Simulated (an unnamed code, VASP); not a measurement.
One calculation of Fe, two programs

INCAR

```
ALGO = Normal
EDIFF = 1E-6
ENCUT = 520
GGA = CA
ISIF = 2
ISMEAR = -1
ISPIN = 2
LASPH = True
LCHARG = False
LMAXMIX = 4
LORBIT = 11
LREAL = False
LWAVE = False
MAGMOM = 2.5 2.5 2.5 2.5
NBANDS = 28
NELM = 150
PREC = Accurate
SIGMA = 0.05
```

KPOINTS

```
k-points
0
Gamma
  17 17 5
```

Contents of POSCAR:

```
Fe
1.0
    2.4275602445      0.0000000000      0.0000000000
   -1.2137801223      2.1023288409      0.0000000000
    0.0000000000      0.0000000000      7.8146957411
Fe
4
Direct
    1.0000000000      1.0000000000      0.0000000000
    0.0000000000      0.0000000000      0.5000000000
    0.3333333333      0.6666666667      0.2500000000
    0.6666666667      0.3333333333      0.7500000000
```

Input for the unnamed code:

```yaml
crystal:
  lattice:
    - [2.4275602445, 0.0, 0.0]
    - [-1.2137801223, 2.1023288409, 0.0]
    - [0.0, 0.0, 7.8146957411]
  atoms:
    - { symbol: Fe, position: [1.0, 1.0, 0.0], spin: 2.5 }
    - { symbol: Fe, position: [0.0, 0.0, 0.5], spin: 2.5 }
    - { symbol: Fe, position: [0.3333333333, 0.6666666667, 0.25], spin: 2.5 }
    - { symbol: Fe, position: [0.6666666667, 0.3333333333, 0.75], spin: 2.5 }
hamiltonian:
  xc: lda
  pseudopotentials:
    kind: paw
    paw:
      Fe: "pseudopotentials/Fe.paw"
basis:
  ecutwfc: 420
  fft_grid_basis: typed
kpoints:
  mp_grid: { grid: [17, 17, 5], shift: [0, 0, 0] }
magnetization:
  spin_polarized: true
scf:
  occupations: { method: fermi_dirac, width: 0.05 }
  lower_state_search: "off"
output:
  stress: true
  write_density: true
  write_potential: true
  elf: true
  volumetric_format: npy
```

Alike in both runs: task single point; functional LDA; k mesh 17 × 17 × 5; occupations fermi-dirac, width 0.05 eV; collinear spin.

|  | VASP | unnamed code |
| --- | --- | --- |
| version | VASP 6.6.1 | unnamed code |
| potentials or method | VASP PAW LDA potentials, release 64 (Fe) | plane waves (420 eV) with PAW, scalar-relativistic |
| plane-wave cutoff (eV) | 520 | 420 |
| valence electrons in the cell | 32 | 64 |

```tsv
	VASP	unnamed code	unnamed code less VASP
pressure (GPa)	-12.6	-12.2	+0.35
traceless stress, the component that is largest in VASP (GPa)	-0.38	-0.25	+0.126
net moment per atom (μB)	0.06	0.13	+0.070
size of the moment on the site where the two differ most (μB)	0.11	0.25	+0.145
```

The unnamed code warns that its potentials were made for another functional, while VASP's fit it. LDA's correlation is that of Perdew and Zunger in VASP and of Perdew and Wang (1992) in the unnamed code. Site moments also hang on the region over which each program counts them. VASP's potentials hold 32 valence electrons a cell and the unnamed code's 64, so a difference there can come from the potentials and not from the codes. The unnamed code's warnings: seeded moment not kept.
